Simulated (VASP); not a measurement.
Set up this calculation in VASP 6.6.1, as the native input.

| Item | Value |
| --- | --- |
| Task | single point |
| Functional | LDA |
| Potentials or basis | VASP PAW LDA potentials, release 64 (Pt, Mn_pv) |
| Cutoff | 520 eV |
| k mesh | 11 × 11 × 4 |
| Occupations | fermi-dirac, width 0.05 eV |
| Spin | collinear spin, ferromagnetic start |
| Starting moments | [0.0, 0.0, 4.0] μB |
| Dipole correction | no |
| Further INCAR settings | ALGO = Normal; EDIFF = 1e-06; NBANDS = 28 |

The structure of MnPt2 lies in POSCAR:

```
MnPt2
1.0
    2.9144658307      0.0000000000      0.0000000000
   -1.4572329154      2.5240014479      0.0000000000
    0.0000000000      0.0000000000      6.6606248409
Pt Mn
2 1
Direct
    0.6666666667      0.3333333333      0.3162060000
    0.3333333333      0.6666666667      0.6837940000
    0.0000000000      0.0000000000      0.0000000000
```

The input as run:

INCAR

```
SYSTEM = MnPt2
  ALGO = Normal
  EDIFF = 1E-6
  ENCUT = 520
  GGA = CA
  ISIF = 2
  ISMEAR = -1
  ISPIN = 2
  LASPH = .True.
  LCHARG = .True.
  LELF = .True.
  LMAXMIX = 4
  LORBIT = 11
  LREAL = .False.
  LVHAR = .True.
  LWAVE = .False.
  MAGMOM = 0 0 4
  NBANDS = 28
  NELM = 150
  PREC = Accurate
  SIGMA = 0.05
```

KPOINTS

```
k-points
0
Gamma
  11 11 4
  0 0 0
```

Potentials or basis: VASP PAW LDA potentials, release 64 (Pt, Mn_pv).

The run is started by

```bash
$ cat potpaw_LDA.64/Pt/POTCAR potpaw_LDA.64/Mn_pv/POTCAR > POTCAR
$ mpirun -np 1 vasp_std > vasp.out
```

Results of the run:

- Pressure: -22.8 GPa
- Largest force: 0.204 eV/Å
- Net moment: 4.47 μB per cell
- Site moments: Pt +0.28; Mn +3.71 μB
- Valence electrons inside the program's atomic spheres: Pt 9.11; Mn 11.50

Caveat: the cell stands under tension.

Run time: 69 s on 1 thread of Intel(R) Xeon(R) 6975P-C (Granite Rapids), on a shared host, peak memory 0.24 GiB.
